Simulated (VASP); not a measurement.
Here is a VASP 6.6.1 calculation.

Contents of INCAR:

```
ALGO     = Normal         # electronic algorithm
EDIFF    = 1E-8           # SCF threshold, eV
ENCUT    = 520            # plane-wave cutoff, eV
GGA      = PE             # functional
ISIF     = 2              # what is computed and relaxed
ISMEAR   = -1             # smearing method
LASPH    = True           # aspherical terms in the spheres
LCHARG   = False          # write CHGCAR
LEFG     = True         
LREAL    = Auto         
LUSENCCL = False        
LWAVE    = False          # write WAVECAR
NBANDS   = 276            # bands
NELECT   = 486.0        
NELM     = 80             # most SCF steps
PREC     = Accurate       # precision mode
SIGMA    = 0.01           # smearing width, eV
```

KPOINTS

```
k-points
0
Gamma
  2 2 2
```

POSCAR

```
Zn27Se26Br
1.0
    0.0000000000      8.5014000000      8.5014000000
    8.5014000000      0.0000000000      8.5014000000
    8.5014000000      8.5014000000      0.0000000000
Zn Br Se
27 1 26
Direct
    0.0000000000      0.0000000000      0.0000000000
    0.0000000000      0.0000000000      0.3333333333
    0.0000000000      0.0000000000      0.6666666667
    0.0000000000      0.3333333333      0.0000000000
    0.0000000000      0.3333333333      0.3333333333
    0.0000000000      0.3333333333      0.6666666667
    0.0000000000      0.6666666667      0.0000000000
    0.0000000000      0.6666666667      0.3333333333
    0.0000000000      0.6666666667      0.6666666667
    0.3333333333      0.0000000000      0.0000000000
    0.3333333333      0.0000000000      0.3333333333
    0.3333333333      0.0000000000      0.6666666667
    0.3333333333      0.3333333333      0.0000000000
    0.3333333333      0.3333333333      0.3333333333
    0.3333333333      0.3333333333      0.6666666667
    0.3333333333      0.6666666667      0.0000000000
    0.3333333333      0.6666666667      0.3333333333
    0.3333333333      0.6666666667      0.6666666667
    0.6666666667      0.0000000000      0.0000000000
    0.6666666667      0.0000000000      0.3333333333
    0.6666666667      0.0000000000      0.6666666667
    0.6666666667      0.3333333333      0.0000000000
    0.6666666667      0.3333333333      0.3333333333
    0.6666666667      0.3333333333      0.6666666667
    0.6666666667      0.6666666667      0.0000000000
    0.6666666667      0.6666666667      0.3333333333
    0.6666666667      0.6666666667      0.6666666667
    0.0833333333      0.0833333333      0.0833333333
    0.0833333333      0.0833333333      0.4166666667
    0.0833333333      0.0833333333      0.7500000000
    0.0833333333      0.4166666667      0.0833333333
    0.0833333333      0.4166666667      0.4166666667
    0.0833333333      0.4166666667      0.7500000000
    0.0833333333      0.7500000000      0.0833333333
    0.0833333333      0.7500000000      0.4166666667
    0.0833333333      0.7500000000      0.7500000000
    0.4166666667      0.0833333333      0.0833333333
    0.4166666667      0.0833333333      0.4166666667
    0.4166666667      0.0833333333      0.7500000000
    0.4166666667      0.4166666667      0.0833333333
    0.4166666667      0.4166666667      0.4166666667
    0.4166666667      0.4166666667      0.7500000000
    0.4166666667      0.7500000000      0.0833333333
    0.4166666667      0.7500000000      0.4166666667
    0.4166666667      0.7500000000      0.7500000000
    0.7500000000      0.0833333333      0.0833333333
    0.7500000000      0.0833333333      0.4166666667
    0.7500000000      0.0833333333      0.7500000000
    0.7500000000      0.4166666667      0.0833333333
    0.7500000000      0.4166666667      0.4166666667
    0.7500000000      0.4166666667      0.7500000000
    0.7500000000      0.7500000000      0.0833333333
    0.7500000000      0.7500000000      0.4166666667
    0.7500000000      0.7500000000      0.7500000000
```

Potentials or basis: VASP PAW PBE potentials, release 64 (Zn, Br, Se).

Command:

```bash
$ cat potpaw_PBE.64/Zn/POTCAR potpaw_PBE.64/Br/POTCAR potpaw_PBE.64/Se/POTCAR > POTCAR
$ mpirun -np 1 vasp_std > vasp.out
```

**Question.** Estimate the largest force.

**Answer.** 1.339 eV/Å.

Electric field gradients, principal values (V/Å²):
```
 atom    least   middle  greatest (by size)
 1 Zn  -23.692  -23.692              47.384
 2 Zn  -23.688  -23.692              47.380
 3 Zn    1.747    3.584              -5.330
 4 Zn  -23.688  -23.692              47.380
 5 Zn    0.065    2.696              -2.761
 6 Zn    0.063    2.699              -2.762
 7 Zn    1.747    3.584              -5.330
 8 Zn    0.063    2.699              -2.762
 9 Zn    1.747    3.581              -5.327
10 Zn  -23.688  -23.692              47.380
11 Zn    0.065    2.696              -2.761
12 Zn    0.063    2.699              -2.762
13 Zn    0.065    2.696              -2.761
14 Zn   -0.002   -0.002               0.003
15 Zn    0.062    2.696              -2.758
16 Zn    0.063    2.699              -2.762
17 Zn    0.062    2.696              -2.758
18 Zn   -0.196   -0.200               0.396
19 Zn    1.747    3.584              -5.330
20 Zn    0.063    2.699              -2.762
21 Zn    1.747    3.581              -5.327
22 Zn    0.063    2.699              -2.762
23 Zn    0.062    2.696              -2.758
24 Zn   -0.196   -0.200               0.396
25 Zn    1.747    3.581              -5.327
26 Zn   -0.196   -0.200               0.396
27 Zn   -0.200   -0.200               0.401
28 Br    0.000    0.000               0.001
29 Se  -18.485  -23.455              41.941
30 Se  -18.485  -23.455              41.941
31 Se  -18.485  -23.455              41.941
32 Se    4.059    4.059              -8.119
33 Se  -18.485  -23.456              41.941
34 Se  -18.485  -23.455              41.941
35 Se  -18.485  -23.456              41.941
36 Se    4.765    4.765              -9.530
37 Se  -18.485  -23.455              41.941
38 Se    4.059    4.059              -8.119
39 Se  -18.485  -23.456              41.941
40 Se    4.059    4.059              -8.119
41 Se    4.059    4.059              -8.119
42 Se    1.448    2.420              -3.868
43 Se  -18.485  -23.456              41.941
44 Se    1.448    2.420              -3.868
45 Se    1.448    2.420              -3.868
46 Se  -18.485  -23.455              41.941
47 Se  -18.485  -23.456              41.941
48 Se    4.765    4.765              -9.530
49 Se  -18.485  -23.456              41.941
50 Se    1.448    2.420              -3.868
51 Se    1.448    2.420              -3.868
52 Se    4.765    4.765              -9.530
53 Se    1.448    2.420              -3.868
54 Se    4.765    4.765              -9.530
```

Caveat: the cell carries a net charge on a neutralising background, which shifts energy and pressure; without QUAD_EFG the Cq values of the log hold for a quadrupole moment of 1 mb, not for the nuclei.

Run time: the VASP run behind this (54 atoms in its input) took 3.2 min (wall time) on one NVIDIA H100 GPU, with one MPI rank of Intel Xeon 8481C. The host was shared with other jobs, which can slow a run.
